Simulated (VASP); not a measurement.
# CoSi2 in VASP: single point with PBE

Aim: the single point of CoSi2 with PBE.

All numbers are computed with VASP 6.6.1; they aren't measurements. Logs are shortened: lines on timing, memory, paths and dates and some standing lists are left out, and cuts for length are marked.

## 1. The cell of the first run

The cell holds a slab with vacuum, 15 atoms: a = 3.794 Å, b = 3.794 Å, c = 29.071 Å, α = 90.00°, β = 90.00°, γ = 90.00°.

## 2. Single point, PBE

The input, INCAR:

```
SYSTEM = CoSi2
  PREC = Accurate
  ENCUT = 520
  EDIFF = 1E-6
  ISMEAR = 0
  SIGMA = 0.1
  LREAL = Auto
  LASPH = .True.
  NELM = 60
  ALGO = Normal
  ISIF = 2
  LWAVE = .False.
  LCHARG = .True.
  LDIPOL = .True.
  IDIPOL = 3
  DIPOL = 0.5 0.5 0.492
  GGA = PE
  LELF = .True.
  LVHAR = .True.
  LVACPOTAV = .True.
  NBANDS = 56
```

The input, KPOINTS:

```
Automatic mesh
0
Gamma
  13 13 1
  0 0 0
```

The input, POSCAR:

```
CoSi2
1.0
    3.7936278800      0.0000000000      0.0000000000
    0.0000000000      3.7936278800      0.0000000000
    0.0000000000      0.0000000000     29.0712498904
Si Co
10 5
Direct
    0.5000000000      0.0000000000      0.2923850895
    0.0000000000      0.5000000000      0.2923850895
    0.0000000000      0.5000000000      0.3846583784
    0.5000000000      0.0000000000      0.3846583784
    0.5000000000      0.0000000000      0.4769316778
    0.0000000000      0.5000000000      0.4769316778
    0.0000000000      0.5000000000      0.5686795111
    0.5000000000      0.0000000000      0.5686795111
    0.5000000000      0.0000000000      0.6608308385
    0.0000000000      0.5000000000      0.6608308385
    0.5000000000      0.5000000000      0.3385217339
    0.0000000000      0.0000000000      0.4307950333
    0.5000000000      0.5000000000      0.5236247156
    0.0000000000      0.0000000000      0.6144020961
    0.5000000000      0.5000000000      0.7032055393
```

Potentials or basis: VASP PAW PBE potentials, release 64 (Si, Co).

Launch:

```sh
> cat potpaw_PBE.64/Si/POTCAR potpaw_PBE.64/Co/POTCAR > POTCAR
> mpirun -np 1 vasp_std > vasp.out
```

OUTCAR:

```text
SYSTEM = CoSi2
   PREC = Accurate
   ENCUT = 520
   EDIFF = 1E-6
   ISMEAR = 0
   LREAL = Auto
   LASPH = .True.
   NELM = 60
   ISIF = 2
   GGA = PE

 ion  position               nearest neighbor table
   1  0.500  0.000  0.292-  11 2.32  11 2.32   4 2.68   2 2.68   2 2.68   2 2.68   2 2.68
   2  0.000  0.500  0.292-  11 2.32  11 2.32   3 2.68   1 2.68   1 2.68   1 2.68   1 2.68
   3  0.000  0.500  0.385-  11 2.32  11 2.32  12 2.32  12 2.32   2 2.68   4 2.68   4 2.68   4 2.68
                             4 2.68   6 2.68
   4  0.500  0.000  0.385-  11 2.32  11 2.32  12 2.32  12 2.32   1 2.68   3 2.68   3 2.68   3 2.68
                             3 2.68   5 2.68
   5  0.500  0.000  0.477-  12 2.32  12 2.32  13 2.33  13 2.33   8 2.67   6 2.68   6 2.68   6 2.68
                             6 2.68   4 2.68
   6  0.000  0.500  0.477-  12 2.32  12 2.32  13 2.33  13 2.33   7 2.67   5 2.68   5 2.68   5 2.68
                             5 2.68   3 2.68
   7  0.000  0.500  0.569-  13 2.31  13 2.31  14 2.32  14 2.32   6 2.67  10 2.68   8 2.68   8 2.68
                             8 2.68   8 2.68
   8  0.500  0.000  0.569-  13 2.31  13 2.31  14 2.32  14 2.32   5 2.67   9 2.68   7 2.68   7 2.68
                             7 2.68   7 2.68
   9  0.500  0.000  0.661-  15 2.26  15 2.26  14 2.33  14 2.33   8 2.68  10 2.68  10 2.68  10 2.68
                            10 2.68
  10  0.000  0.500  0.661-  15 2.26  15 2.26  14 2.33  14 2.33   7 2.68   9 2.68   9 2.68   9 2.68
                             9 2.68
  11  0.500  0.500  0.339-   1 2.32   2 2.32   1 2.32   2 2.32   3 2.32   4 2.32   4 2.32   3 2.32

  12  0.000  0.000  0.431-   5 2.32   6 2.32   6 2.32   5 2.32   3 2.32   3 2.32   4 2.32   4 2.32

  13  0.500  0.500  0.524-   7 2.31   8 2.31   8 2.31   7 2.31   5 2.33   5 2.33   6 2.33   6 2.33

  14  0.000  0.000  0.614-   7 2.32   8 2.32   7 2.32   8 2.32   9 2.33  10 2.33  10 2.33   9 2.33

  15  0.500  0.500  0.703-   9 2.26  10 2.26   9 2.26  10 2.26

  LATTYP: Found a simple tetragonal cell.
 ALAT       =     3.7936278800
 C/A-ratio  =     7.6631791019

  Lattice vectors:

 A1 = (   3.7936278800,   0.0000000000,   0.0000000000)
 A2 = (   0.0000000000,   3.7936278800,   0.0000000000)
 A3 = (   0.0000000000,   0.0000000000,  29.0712498904)

Analysis of symmetry for initial positions (statically):
=====================================================================
 Subroutine PRICEL returns:
 Original cell was already a primitive cell.

 Routine SETGRP: Setting up the symmetry group for a
 simple tetragonal supercell.

 Subroutine GETGRP returns: Found  8 space group operations
 (whereof  8 operations were pure point group operations)
[... 166 lines left out ...]
   LORBIT       =      0    0 simple, 1 ext, 2 COOP (PROOUT), +10 PAW based schemes
   GGA     = PE    functional components
   LHFCALC =     F    Hartree Fock is set to
   AEXX    =    0.0000 exact exchange contribution
   IVDW    =     0    specifies the selected vdW correction
   LEPSILON=     F    determine dielectric tensor
   LRPA    =     F    only Hartree local field effects (RPA)
 non-spin polarized calculation
 Gauss-broadening in eV      SIGMA  =   0.10
  energy-cutoff  :      520.00
  volume of cell :      418.38
 maximum number of plane-waves:     11305
   NGX = 15   NGY = 15   NGZ =109

 dipolmoment           0.000000      0.000000      0.196458 electrons x Angstroem

 number of electron      85.0000013 magnetization

 dipolmoment           0.000000      0.000000     -0.070664 electrons x Angstroem

 Free energy of the ion-electron system (eV)
  ---------------------------------------------------
  ext. energy  EPLUGINS =         0.00000000
  ---------------------------------------------------
  free energy    TOTEN  =       -92.38350683 eV

  energy without entropy =      -92.33709049  energy(sigma->0) =      -92.36029866

 E-fermi :   2.3080     XC(G=0):  -6.1254

 val. band max:        2.3020268862   @ k =   0.3846   0.3077   0.0000
 cond. band min:       2.3311534490   @ k =   0.2308   0.0000   0.0000
 fundamental gap:      0.0291265628
 Fermi energy:         2.3080390795

 k-point     1 :       0.0000    0.0000    0.0000
  band No.  band energies     occupation
      1     -10.6072      2.00000
      2     -10.0763      2.00000
      3      -9.2164      2.00000
      4      -8.1333      2.00000
      5      -7.0648      2.00000
      6      -4.1140      2.00000
[... 1357 lines left out ...]
     53       5.9064      0.00000
     54       6.3818      0.00000

 [... further k-points ...]

 [bands above 54 left out]

------------------------ aborting loop because EDIFF is reached ----------------------------------------

  FORCE on cell =-STRESS in cart. coord.  units (eV):
  Direction    XX          YY          ZZ          XY          YZ          ZX
  --------------------------------------------------------------------------------------
  -------------------------------------------------------------------------------------
  Total       -2.6508069     -2.6508069     -0.4651052      0.0000000      0.0000000      0.0000000
  in kB      -10.1511563    -10.1511563     -1.7811012      0.0000000      0.0000000      0.0000000
  external PRESSURE =      -7.3611379 kB  Pullay stress =       0.0000000 kB

 VOLUME and BASIS-vectors are now :
 -----------------------------------------------------------------------------
  energy-cutoff  :      520.00
  volume of cell :      418.38
      direct lattice vectors                 reciprocal lattice vectors
     3.793627880  0.000000000  0.000000000     0.263599919  0.000000000  0.000000000
     0.000000000  3.793627880  0.000000000     0.000000000  0.263599919  0.000000000
     0.000000000  0.000000000 29.071249890     0.000000000  0.000000000  0.034398246

 POSITION                                       TOTAL-FORCE (eV/Angst)
 -----------------------------------------------------------------------------------
      1.89681      0.00000      8.50000        -0.000000     -0.000000      0.095260
      0.00000      1.89681      8.50000         0.000000     -0.000000      0.095260
      0.00000      1.89681     11.18250         0.000000      0.000000     -0.053613
      1.89681      0.00000     11.18250        -0.000000      0.000000     -0.053613
      1.89681      0.00000     13.86500         0.000000      0.000000      0.014417
      0.00000      1.89681     13.86500         0.000000      0.000000      0.014417
      0.00000      1.89681     16.53222         0.000000      0.000000      0.053456
      1.89681      0.00000     16.53222         0.000000      0.000000      0.053456
      1.89681      0.00000     19.21118         0.000000      0.000000      0.003076
      0.00000      1.89681     19.21118         0.000000      0.000000      0.003076
      1.89681      1.89681      9.84125         0.000000      0.000000     -0.000886
      0.00000      0.00000     12.52375         0.000000     -0.000000     -0.132627
      1.89681      1.89681     15.22242        -0.000000      0.000000     -0.071303
      0.00000      0.00000     17.86144         0.000000      0.000000     -0.044604
      1.89681      1.89681     20.44306         0.000000      0.000000      0.024226
 -----------------------------------------------------------------------------------
    total drift:                                0.000000     -0.000000     -0.009371

  FREE ENERGIE OF THE ION-ELECTRON SYSTEM (eV)
  ---------------------------------------------------
  free  energy   TOTEN  =       -92.3835068282 eV

  energy  without entropy=      -92.3370904923  energy(sigma->0) =      -92.36029866

 vacuum level on the upper side and lower side of the slab         6.232         7.121
```

OSZICAR:

```text
N       E                     dE             d eps       ncg     rms          rms(c)
DAV:   1     0.605695371583E+03    0.60570E+03   -0.33036E+04  3136   0.132E+03
DAV:   2    -0.402245545894E+02   -0.64592E+03   -0.61758E+03  3392   0.320E+02
DAV:   3    -0.986940308717E+02   -0.58469E+02   -0.56396E+02  3672   0.125E+02
[... 37 lines left out ...]
DAV:  41    -0.923834980795E+02   -0.38679E-05   -0.12160E-06  2616   0.662E-03    0.722E-03
DAV:  42    -0.923835013002E+02   -0.32206E-05   -0.34946E-07  2392   0.566E-03    0.630E-03
DAV:  43    -0.923835038394E+02   -0.25392E-05   -0.62221E-07  2376   0.683E-03    0.300E-03
DAV:  44    -0.923835065747E+02   -0.27353E-05   -0.45708E-07  2400   0.483E-03    0.329E-03
DAV:  45    -0.923835068282E+02   -0.25348E-06   -0.17194E-07  2024   0.361E-03
   1 F= -.92383507E+02 E0= -.92360299E+02  d E =-.464163E-01
```

stdout:

```text
POSCAR found type information on POSCAR SiCo
 POSCAR found :  2 types and      15 ions
 scaLAPACK will be used
 LDA part: xc-table for (Slater+PW92), standard interpolation
 POSCAR, INCAR and KPOINTS ok, starting setup
 FFT: planning ... GRIDC
 FFT: planning ... GRID_SOFT
 FFT: planning ... GRID
 WAVECAR not read
 entering main loop
 -----------------------------------------------------------------------------
|                                                                             |
|           W    W    AA    RRRRR   N    N  II  N    N   GGGG   !!!           |
|           W    W   A  A   R    R  NN   N  II  NN   N  G    G  !!!           |
|           W    W  A    A  R    R  N N  N  II  N N  N  G       !!!           |
|           W WW W  AAAAAA  RRRRR   N  N N  II  N  N N  G  GGG   !            |
|           WW  WW  A    A  R   R   N   NN  II  N   NN  G    G                |
|           W    W  A    A  R    R  N    N  II  N    N   GGGG   !!!           |
|                                                                             |
|     Did not find any points to average over, which means that no vacuum     |
|     field-free region was found. Please increase the size of  your cell     |
|     in the dimension of the dipole correction to obtain accurate            |
|     workfunction values.                                                    |
|                                                                             |
 -----------------------------------------------------------------------------
```

Wall time 39 min (1 thread of Intel Xeon Platinum 8259CL at 2.50GHz (Skylake/Cascade Lake), shared host); peak memory 0.66 GiB.

Results:

```
Free energy            : -92.3835 eV
Largest force          : 0.133 eV/Å
Band gap on the k mesh : zero (an odd number of electrons rules out a gap without spin polarisation)
```

Forces on the atoms (eV/Å):
```
Si   0.000  0.000  0.095
Si   0.000  0.000  0.095
Si   0.000  0.000 -0.054
Si   0.000  0.000 -0.054
Si   0.000  0.000  0.014
Si   0.000  0.000  0.014
Si   0.000  0.000  0.053
Si   0.000  0.000  0.053
Si   0.000  0.000  0.003
Si   0.000  0.000  0.003
Co   0.000  0.000 -0.001
Co   0.000  0.000 -0.133
Co   0.000  0.000 -0.071
Co   0.000  0.000 -0.045
Co   0.000  0.000  0.024
```

Levels at points of the mesh, in eV from the Fermi level:
| k point | band 37 | band 38 | band 39 | band 40 | band 41 | band 42 | band 43 | band 44 | band 45 | band 46 |
| --- | --- | --- | --- | --- | --- | --- | --- | --- | --- | --- |
| (0.00, 0.00, 0.00) | -0.69 | -0.09 | -0.06 | -0.06 | 0.41 | 1.03 | 1.12 | 1.12 | 1.38 | 1.51 |

Caveat: the run has no spin polarisation.
